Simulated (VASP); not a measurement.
# Fe (Fd-3m) in VASP: further runs

Runs on Fe. Level: RPBE. Tasks: single point.

Everything below comes from runs of VASP 6.6.1. Logs are shortened: lines on timing, memory, paths and dates and some standing lists are left out, and cuts for length are marked.

## Step 1: The cell of the first run

It takes space group Fd-3m (No. 227, cubic). Conventional cell: a = 4.917 Å, b = 4.917 Å, c = 4.917 Å, α = 90.00°, β = 90.00°, γ = 90.00°. Within 2.8 Å of Fe (site symmetry -43m) lie 4 Fe at 2.13 Å.

## Step 2: Single point, RPBE

INCAR

```
PREC = Accurate
ENCUT = 520
EDIFF = 1E-7
ISMEAR = -1
SIGMA = 0.1
LREAL = F
LASPH = T
NELM = 100
ALGO = Normal
ISIF = 2
LWAVE = F
LCHARG = F
GGA = RP
NBANDS = 15
```

KPOINTS

```
regular mesh
0
Gamma
  11 11 11
```

POSCAR

```
Fe
1.0
    0.0000000000      2.4583365409      2.4583365409
    2.4583365409      0.0000000000      2.4583365409
    2.4583365409      2.4583365409      0.0000000000
Fe
2
Direct
    0.1250000000      0.1250000000      0.1250000000
    0.8750000000      0.8750000000      0.8750000000
```

Potentials or basis: VASP PAW PBE potentials, release 64 (Fe).

Run with:

```
> cat potpaw_PBE.64/Fe/POTCAR > POTCAR
> mpirun -np 1 vasp_std > vasp.out
```

OUTCAR:

```text
PREC = Accurate
   ENCUT = 520
   EDIFF = 1E-7
   ISMEAR = -1
   LREAL = F
   LASPH = T
   NELM = 100
   ISIF = 2
   GGA = RP

 ion  position               nearest neighbor table
   1  0.125  0.125  0.125-   2 2.13   2 2.13   2 2.13   2 2.13
   2  0.875  0.875  0.875-   1 2.13   1 2.13   1 2.13   1 2.13

  LATTYP: Found a face centered cubic cell.
 ALAT       =     4.9166730818

  Lattice vectors:

 A1 = (   0.0000000000,   2.4583365409,   2.4583365409)
 A2 = (   2.4583365409,   0.0000000000,   2.4583365409)
 A3 = (   2.4583365409,   2.4583365409,   0.0000000000)

Analysis of symmetry for initial positions (statically):
=====================================================================
 Subroutine PRICEL returns:
 Original cell was already a primitive cell.

 Routine SETGRP: Setting up the symmetry group for a
 face centered cubic supercell.

 Subroutine GETGRP returns: Found 48 space group operations
 (whereof 12 operations were pure point group operations)
 out of a pool of 48 trial point group operations.

The static configuration has the point symmetry D_3d.
 The point group associated with its full space group is O_h .

Analysis of symmetry for dynamics (positions and initial velocities):
=====================================================================
 Subroutine PRICEL returns:
 Original cell was already a primitive cell.

 Routine SETGRP: Setting up the symmetry group for a
 face centered cubic supercell.

 Subroutine GETGRP returns: Found 48 space group operations
 (whereof 12 operations were pure point group operations)
 out of a pool of 48 trial point group operations.

The dynamic configuration has the point symmetry D_3d.
 The point group associated with its full space group is O_h .

 Subroutine INISYM returns: Found 48 space group operations
 (whereof 12 operations are pure point group operations),
 and found     1 'primitive' translations

----------------------------------------------------------------------------------------

                                     Primitive cell

  volume of cell :      29.7135

  direct lattice vectors                    reciprocal lattice vectors
     0.000000000  2.458336541  2.458336541    -0.203389565  0.203389565  0.203389565
     2.458336541  0.000000000  2.458336541     0.203389565 -0.203389565  0.203389565
     2.458336541  2.458336541  0.000000000     0.203389565  0.203389565 -0.203389565

  length of vectors
     3.476612877  3.476612877  3.476612877     0.352281061  0.352281061  0.352281061

  position of ions in fractional coordinates (direct lattice)
     0.125000000  0.125000000  0.125000000
     0.875000000  0.875000000  0.875000000

  ion indices of the primitive-cell ions
   primitive index   ion index
                 1           1
                 2           2

----------------------------------------------------------------------------------------

 KPOINTS: regular mesh

Automatic generation of k-mesh.
 Grid dimensions read from file:
 generate k-points for:   11   11   11

 Generating k-lattice:

  Cartesian coordinates                     Fractional coordinates (reciprocal lattice)
    -0.018489960  0.018489960  0.018489960     0.090909091  0.000000000  0.000000000
     0.018489960 -0.018489960  0.018489960     0.000000000  0.090909091  0.000000000
     0.018489960  0.018489960 -0.018489960     0.000000000  0.000000000  0.090909091

  Length of vectors
     0.032025551  0.032025551  0.032025551

  Shift w.r.t. Gamma in fractional coordinates (k-lattice)
     0.000000000  0.000000000  0.000000000

 Subroutine IBZKPT returns following result:
 ===========================================

 Found     56 irreducible k-points:

 Following reciprocal coordinates:
            Coordinates               Weight
  0.000000  0.000000  0.000000      1.000000
  0.090909  0.000000  0.000000      8.000000
  0.181818  0.000000  0.000000      8.000000
  0.272727  0.000000  0.000000      8.000000
  0.363636  0.000000  0.000000      8.000000
  0.454545  0.000000  0.000000      8.000000
[... 16 lines left out ...]
 -0.272727  0.181818  0.000000     24.000000
 -0.181818  0.181818  0.000000     12.000000
 [... further k-points ...]
   k-points           NKPTS =     56   k-points in BZ     NKDIM =     56   number of bands    NBANDS=     15
   number of dos      NEDOS =    301   number of ions     NIONS =      2
   total plane-waves  NPLWV =  21952
   dimension x,y,z NGX =    28 NGY =   28 NGZ =   28
   dimension x,y,z NGXF=    56 NGYF=   56 NGZF=   56
   ions per type =               2
   NGX,Y,Z   is equivalent  to a cutoff of  13.39, 13.39, 13.39 a.u.
   NGXF,Y,Z  is equivalent  to a cutoff of  26.78, 26.78, 26.78 a.u.
 SYSTEM =  unknown system
   PREC   = accura    normal or accurate (medium, high low for compatibility)
   ISTART =      0    job   : 0-new  1-cont  2-samecut
   ICHARG =      2    charge: 1-file 2-atom 10-const
   ISPIN  =      1    spin polarized calculation?
   LNONCOLLINEAR =      F non collinear calculations
   LSORBIT =      F    spin-orbit coupling
   LASPH  =      T    aspherical Exc in radial PAW
   ENCUT  =  520.0 eV  38.22 Ry    6.18 a.u.   6.46  6.46  6.46*2*pi/ulx,y,z
   NELM   =    100;   NELMIN=  2; NELMDL= -5     # of ELM steps
   EDIFF  = 0.1E-06   stopping-criterion for ELM
   LREAL  =      F    real-space projection
   EDIFFG = 0.1E-05   stopping-criterion for IOM
   NSW    =      0    number of steps for IOM
   IBRION =     -1    ionic relax: 0-MD 1-quasi-New 2-CG
   NFREE  =      0    steps in history (QN), initial steepest desc. (CG)
   ISIF   =      2    stress and relaxation
   ISYM   =      2    0-nonsym 1-usesym 2-fastsym
   POTIM  = 0.5000    time-step for ionic-motion
   TEBEG  =    0.0;   TEEND  =   0.0 temperature during run
   PSTRESS=    0.0 pullay stress
   NELECT =      16.0000    total number of electrons
   NUPDOWN=      -1.0000    fix difference up-down
   EMIN   =  10.00;   EMAX   =-10.00  energy-range for DOS
   EFERMI =   0.00;   METHOD = LEGACY
   ISMEAR =    -1;   SIGMA  =   0.10  broadening in eV -4-tet -1-fermi 0-gaus
   EFERMI_NEDOS =   21; number of points for ismear=-14 and -15
   IALGO  =     38    algorithm
   IMIX   =      4    mixing-type and parameters
     AMIX     =   0.40;   BMIX     =  1.00
     AMIX_MAG =   1.60;   BMIX_MAG =  1.00
  volume/ion in A,a.u.               =      14.86       100.26
  Fermi-wavevector in a.u.,A,eV,Ry     =   1.331875  2.516879 24.135255  1.773891
  Thomas-Fermi vector in A             =   2.460853
   LORBIT       =      0    0 simple, 1 ext, 2 COOP (PROOUT), +10 PAW based schemes
   GGA     = RP    functional components
   LHFCALC =     F    Hartree Fock is set to
   AEXX    =    0.0000 exact exchange contribution
   IVDW    =     0    specifies the selected vdW correction
   LEPSILON=     F    determine dielectric tensor
   LRPA    =     F    only Hartree local field effects (RPA)
 non-spin polarized calculation
  energy-cutoff  :      520.00
  volume of cell :       29.71
 maximum number of plane-waves:       821
 NGX is ok and might be reduce to    28
   NGX = 13   NGY = 13   NGZ = 13

 number of electron      15.9999998 magnetization

 Free energy of the ion-electron system (eV)
  ---------------------------------------------------
  ext. energy  EPLUGINS =         0.00000000
  ---------------------------------------------------
  free energy    TOTEN  =       -12.98141394 eV

  energy without entropy =      -12.89396767  energy(sigma->0) =      -12.93769080

 E-fermi :   3.5155     XC(G=0): -11.2832

 val. band max:        3.5139045491   @ k =   0.4545   0.3636   0.0909
 cond. band min:       3.5181305852   @ k =   0.2727   0.1818   0.0000
 fundamental gap:      0.0042260361
 Fermi energy:         3.5155074727

 k-point     1 :       0.0000    0.0000    0.0000
  band No.  band energies     occupation
      1      -3.0143      2.00000
      2       0.8724      2.00000
      3       0.8724      2.00000
      4       1.1398      2.00000
      5       1.1398      2.00000
      6       1.1398      2.00000
      7       3.1354      1.95629
      8       3.1354      1.95629
      9       3.1354      1.95629
     10       4.6832      0.00002
     11       4.6832      0.00002
     12      17.5148      0.00000
     13      17.5148      0.00000
     14      17.5148      0.00000
     15      17.7654      0.00000

 k-point     2 :       0.0909    0.0000    0.0000
  band No.  band energies     occupation
      1      -2.8477      2.00000
      2       0.7831      2.00000
      3       0.7831      2.00000
      4       1.1497      2.00000
      5       1.2720      2.00000
      6       1.2720      2.00000
      7       3.0466      1.98177
      8       3.1234      1.96113
      9       3.1234      1.96113
     10       4.6825      0.00002
     11       4.6825      0.00002
     12      14.8801      0.00000
     13      16.5358      0.00000
     14      16.5358      0.00000
     15      18.1512      0.00000

 k-point     3 :       0.1818    0.0000    0.0000
  band No.  band energies     occupation
      1      -2.3617      2.00000
      2       0.6979      2.00000
      3       0.6979      2.00000
      4       1.1915      2.00000
      5       1.4482      2.00000
      6       1.4482      2.00000
      7       2.7974      1.99848
      8       3.1269      1.95979
      9       3.1269      1.95979
     10       4.6721      0.00002
     11       4.6721      0.00002
     12      12.1461      0.00000
     13      15.6208      0.00000
     14      15.6208      0.00000
     15      17.4256      0.00000

 k-point     4 :       0.2727    0.0000    0.0000
  band No.  band energies     occupation
      1      -1.6065      2.00000
      2       0.6983      2.00000
      3       0.6983      2.00000
      4       1.2820      2.00000
      5       1.5000      2.00000
      6       1.5000      2.00000
      7       2.4514      1.99995
      8       3.2299      1.89122
      9       3.2299      1.89122
     10       4.6336      0.00003
     11       4.6336      0.00003
     12       9.6586      0.00000
     13      14.8846      0.00000
     14      14.8846      0.00000
     15      16.7772      0.00000
[... 307 lines left out ...]
 k-point    22 :      -0.3636    0.1818    0.0000
  band No.  band energies     occupation
      1       0.0138      2.00000
      2       0.7072      2.00000
      3       0.7879      2.00000
      4       1.0435      2.00000
      5       1.5562      2.00000
      6       1.8111      2.00000
      7       2.6751      1.99955
      8       3.0848      1.97340
      9       3.8747      0.05364
     10       4.3833      0.00034
     11       4.7535      0.00001
     12       6.6079      0.00000
     13      10.4118      0.00000
     14      13.0299      0.00000
     15      15.4992      0.00000

 k-point    23 :      -0.2727    0.1818    0.0000
  band No.  band energies     occupation
      1      -0.6047      2.00000
      2       0.5536      2.00000
      3       0.9049      2.00000
      4       1.0647      2.00000
      5       1.4471      2.00000
      6       1.9321      2.00000
      7       2.5181      1.99991
      8       2.8709      1.99683
      9       3.9088      0.03844
     10       4.1488      0.00355
     11       4.8350      0.00000
     12       8.4446      0.00000
     13      10.3953      0.00000
     14      14.2127      0.00000
     15      15.9700      0.00000

 k-point    24 :      -0.1818    0.1818    0.0000
  band No.  band energies     occupation
      1      -1.3678      2.00000
      2       0.4924      2.00000
      3       0.9009      2.00000
      4       1.1247      2.00000
      5       1.4207      2.00000
      6       1.8604      2.00000
      7       2.5115      1.99991
      8       2.8565      1.99726
      9       3.6557      0.39492
     10       4.2950      0.00082
     11       4.8382      0.00000
     12      10.6677      0.00000
     13      10.7903      0.00000
     14      15.6065      0.00000
     15      16.6157      0.00000

 [... further k-points ...]

------------------------ aborting loop because EDIFF is reached ----------------------------------------

  FORCE on cell =-STRESS in cart. coord.  units (eV):
  Direction    XX          YY          ZZ          XY          YZ          ZX
  --------------------------------------------------------------------------------------
  -------------------------------------------------------------------------------------
  Total       -0.2271668     -0.2271668     -0.2271668      0.0000000     -0.0000000      0.0000000
  in kB      -12.2490203    -12.2490203    -12.2490203      0.0000000     -0.0000000      0.0000000
  external PRESSURE =     -12.2490203 kB  Pullay stress =       0.0000000 kB

 VOLUME and BASIS-vectors are now :
 -----------------------------------------------------------------------------
  energy-cutoff  :      520.00
  volume of cell :       29.71
      direct lattice vectors                 reciprocal lattice vectors
     0.000000000  2.458336541  2.458336541    -0.203389565  0.203389565  0.203389565
     2.458336541  0.000000000  2.458336541     0.203389565 -0.203389565  0.203389565
     2.458336541  2.458336541  0.000000000     0.203389565  0.203389565 -0.203389565

 POSITION                                       TOTAL-FORCE (eV/Angst)
 -----------------------------------------------------------------------------------
      0.61458      0.61458      0.61458        -0.000000     -0.000000     -0.000000
      4.30209      4.30209      4.30209         0.000000      0.000000      0.000000
 -----------------------------------------------------------------------------------
    total drift:                                0.000000     -0.000000     -0.000000

  FREE ENERGIE OF THE ION-ELECTRON SYSTEM (eV)
  ---------------------------------------------------
  free  energy   TOTEN  =       -12.9814139399 eV

  energy  without entropy=      -12.8939676689  energy(sigma->0) =      -12.93769080
```

It took 12 s on 1 thread of Intel Xeon 6975P-C (Granite Rapids), shared host; peak memory 0.16 GiB.

What came out:

```
Free energy            : -12.9814 eV
Pressure               : -1.2 GPa
Band gap on the k mesh : zero (band 8 reaches 3.75 eV, above the bottom of band 9 at 3.12 eV)
```

Caveat: the PAW data sets were made with another functional, which shifts forces and pressure a little; the run has no spin polarisation. Spin polarisation is off, so any magnetic state and its effect on volume and gap are missing.

## Step 3: Single point, RPBE (volume scaled by 0.88)

INCAR

```
ALGO = Normal ; EDIFF = 1E-7
ENCUT = 520 ; GGA = RP
ISIF = 2 ; ISMEAR = -1
LASPH = True ; LCHARG = False
LREAL = False ; LWAVE = False
NBANDS = 15 ; NELM = 100
PREC = Accurate ; SIGMA = 0.1
```

KPOINTS

```
k-points
0
Gamma
  12 12 12
```

POSCAR

```
Fe
1.0
    0.0000000000      2.3557845035      2.3557845035
    2.3557845035      0.0000000000      2.3557845035
    2.3557845035      2.3557845035      0.0000000000
Fe
2
Direct
    0.1250000000      0.1250000000      0.1250000000
    0.8750000000      0.8750000000      0.8750000000
```

Potentials or basis: VASP PAW PBE potentials, release 64 (Fe).

Run with:

```
> cat potpaw_PBE.64/Fe/POTCAR > POTCAR
> mpirun -np 1 vasp_std > vasp.out
```

It took 15 s on 1 thread of Intel Xeon 6975P-C (Granite Rapids), shared host; peak memory 0.16 GiB.

Results (log left out):

| Property | Result |
| --- | --- |
| Free energy | -12.7839 eV |
| Pressure | 21.4 GPa |
| Band gap on the k mesh | zero (band 8 reaches 4.93 eV, above the bottom of band 9 at 4.17 eV) |

Levels at points of the mesh, in eV from the Fermi level:
```
           k point  band 4  band 5  band 6  band 7  band 8  band 9  band 10  band 11  band 12  band 13
(0.00, 0.00, 0.00)   -2.74   -2.74   -2.74   -0.44   -0.44   -0.44     1.42     1.42    15.28    15.28
(0.50, 0.00, 0.00)   -3.00   -2.78   -2.78   -1.16    0.21    0.21     1.13     1.13     2.84    11.74
(0.50, 0.50, 0.00)   -2.69   -1.37   -1.37   -0.85   -0.85    1.36     1.36     3.04     3.04     5.81
```

Caveat: the PAW data sets were made with another functional, which shifts forces and pressure a little; the run has no spin polarisation. Spin polarisation is off, so any magnetic state and its effect on volume and gap are missing.

## Step 4: Single point, RPBE (volume scaled by 0.92)

INCAR

```
PREC = Accurate
ENCUT = 520
EDIFF = 1E-6
ISMEAR = -1
SIGMA = 0.1
LREAL = False
LASPH = True
NELM = 80
ALGO = Normal
ISIF = 2
LWAVE = False
LCHARG = True
GGA = RP
LELF = True
LVHAR = True
NBANDS = 15
```

KPOINTS

```
Automatic mesh
0
Gamma
  12 12 12
```

POSCAR

```
Fe
1.0
    0.0000000000      2.3909506508      2.3909506508
    2.3909506508      0.0000000000      2.3909506508
    2.3909506508      2.3909506508      0.0000000000
Fe
2
Direct
    0.1250000000      0.1250000000      0.1250000000
    0.8750000000      0.8750000000      0.8750000000
```

Run with:

```
> cat potpaw_PBE.64/Fe/POTCAR > POTCAR
> mpirun -np 1 vasp_std > vasp.out
```

It took 14 s on 1 thread of Intel Xeon 6975P-C (Granite Rapids), shared host; peak memory 0.16 GiB.

The run converged. Its results:

```
Free energy            : -12.9073 eV
Pressure               : 12.2 GPa
Band gap on the k mesh : zero (band 8 reaches 4.51 eV, above the bottom of band 9 at 3.79 eV)
```

Levels at points of the mesh, in eV from the Fermi level:
| k point | band 6 | band 7 | band 8 | band 9 | band 10 | band 11 |
| --- | --- | --- | --- | --- | --- | --- |
| (0.00, 0.00, 0.00) | -2.61 | -0.42 | -0.42 | -0.42 | 1.33 | 1.33 |
| (0.50, 0.00, 0.00) | -2.63 | -1.13 | 0.19 | 0.19 | 1.06 | 1.06 |
| (0.50, 0.50, 0.00) | -1.38 | -0.80 | -0.80 | 1.28 | 1.28 | 2.90 |

Caveat: the PAW data sets were made with another functional, which shifts forces and pressure a little; the run has no spin polarisation.

## Step 5: Single point, RPBE (volume scaled by 0.96)

INCAR

```
PREC = Accurate ; ENCUT = 520
EDIFF = 1E-6 ; ISMEAR = -1
SIGMA = 0.1 ; LREAL = False
LASPH = True ; NELM = 80
ALGO = Normal ; ISIF = 2
LWAVE = False ; LCHARG = False
GGA = RP ; NBANDS = 15
```

KPOINTS

```
regular mesh
0
Gamma
  12 12 12
```

POSCAR

```
Fe
1.0
    0.0000000000      2.4251117040      2.4251117040
    2.4251117040      0.0000000000      2.4251117040
    2.4251117040      2.4251117040      0.0000000000
Fe
2
Direct
    0.1250000000      0.1250000000      0.1250000000
    0.8750000000      0.8750000000      0.8750000000
```

Run with:

```
> cat potpaw_PBE.64/Fe/POTCAR > POTCAR
> mpirun -np 1 vasp_std > vasp.out
```

Run time: 14 s. Hardware: 1 thread of Intel Xeon 6975P-C (Granite Rapids), shared host; peak memory 0.16 GiB.

The run converged. Its results:

```yaml
Free_energy: -12.9691 eV
Pressure: 4.8 GPa
Band_gap_on_the_k_mesh: zero (band 8 reaches 4.12 eV, above the bottom of band 9 at 3.44 eV)
```

Levels at points of the mesh, in eV from the Fermi level:
```
           k point  band 5  band 6  band 7  band 8  band 9  band 10  band 11  band 12
(0.00, 0.00, 0.00)   -2.49   -2.49   -0.40   -0.40   -0.40     1.25     1.25    14.41
(0.50, 0.00, 0.00)   -2.51   -2.51   -1.10    0.17    0.17     1.00     1.00     2.53
(0.50, 0.50, 0.00)   -1.38   -1.38   -0.75   -0.75    1.20     1.20     2.77     2.77
```

Caveat: the PAW data sets were made with another functional, which shifts forces and pressure a little; the run has no spin polarisation. Spin polarisation is off, so any magnetic state and its effect on volume and gap are missing.

## Step 6: The runs side by side

| cell | k mesh | gap on the mesh (eV) | pressure (GPa) |
| --- | --- | --- | --- |
| a = 3.477 Å, angles 60.0°, 2 atoms | 11 × 11 × 11 | none | -1.2 |
| a = 3.332 Å, angles 60.0°, 2 atoms | 12 × 12 × 12 | none | 21.4 |
| a = 3.381 Å, angles 60.0°, 2 atoms | 12 × 12 × 12 | none | 12.2 |
| a = 3.430 Å, angles 60.0°, 2 atoms | 12 × 12 × 12 | none | 4.8 |

Alike in all rows: task single point; level RPBE; potentials or basis VASP PAW PBE potentials, release 64 (Fe); no spin polarisation; cutoff (eV) 520; smearing fermi-dirac 0.1 eV.

Caveats: the PAW data sets were made with another functional, which shifts forces and pressure a little; the run has no spin polarisation.

Total energies depend on the potentials used, so only differences within one code and one set of settings carry meaning.
